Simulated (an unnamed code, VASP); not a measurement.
Sn in VASP and in the unnamed code

The input INCAR:

```
SYSTEM = Sn
PREC = Accurate
ENCUT = 520
EDIFF = 1E-6
ISMEAR = 0
SIGMA = 0.15
LREAL = .FALSE.
LASPH = .TRUE.
NELM = 80
ALGO = Fast
ISIF = 2
LWAVE = .FALSE.
LCHARG = .TRUE.
GGA = PS
LELF = .TRUE.
LVHAR = .TRUE.
NBANDS = 21
```

File KPOINTS:

```
regular mesh
0
G
  12 12 12
  0 0 0
```

File POSCAR:

```
Sn
1.0
    0.0000000000      3.3105120000      3.2456000000
    3.1806880000      0.0000000000      3.2456000000
    3.1806880000      3.3105120000      0.0000000000
Sn
2
Direct
    0.5000000000      0.5000000000      0.5000000000
    0.7500000000      0.7500000000      0.7500000000
```

Input for the unnamed code:

```yaml
crystal:
  lattice:
    - [0.0, 3.310512, 3.2456]
    - [3.180688, 0.0, 3.2456]
    - [3.180688, 3.310512, 0.0]
  atoms:
    - { symbol: Sn, position: [0.5, 0.5, 0.5] }
    - { symbol: Sn, position: [0.75, 0.75, 0.75] }
basis:
  ecutwfc: 420
kpoints:
  mp_grid: { grid: [12, 12, 12] }
hamiltonian:
  xc: pbesol
scf:
  occupations: { method: gaussian, width: 0.15 }
output:
  forces: true
  stress: true
  eigenvalues: true
```

Change from the starting cell: strain -0.0200 x Voigt [1, -1, 0, 0, 0, 0], atoms carried along.

Alike in both runs: task single point; functional PBEsol; k mesh 12 × 12 × 12; occupations gaussian, width 0.15 eV; no spin polarisation.

|  | VASP | unnamed code |
| --- | --- | --- |
| version | VASP 6.6.1 | unnamed code |
| potentials or method | VASP PAW PBE potentials, release 64 (Sn_d) | scalar-relativistic, plane waves, PAW |
| plane-wave cutoff (eV) | 520 | 420 |
| valence electrons in the cell | 28 | 28 |

The unnamed code gave:

| Item | Value |
| --- | --- |
| gap on the k mesh at the Fermi level (eV) | none |
| pressure (GPa) | 1.0 |
| traceless stress, the component that is largest in VASP (GPa) | -0.62 |

Which values does VASP return?

gap on the k mesh at the Fermi level (eV): none; pressure (GPa): 0.9; traceless stress, the component that is largest in VASP (GPa): -0.62.

VASP's potentials were made for PBE, not for PBEsol. A gap of «none» marks a metal or a gap that the smearing closes.

Time and hardware:

- unnamed code: 9 s of wall time on 1 thread of an Intel Xeon 6975P-C (Granite Rapids), started by `dft run input.yaml --threads 1 --pin off --max-ram 2560MiB --backend cpu --events-out ev --progress --plain --runs-dir out`.

Each time is that of a single run on a shared host, so it is rough. A run may also have computed things that aren't shown. The unnamed code was a development build.
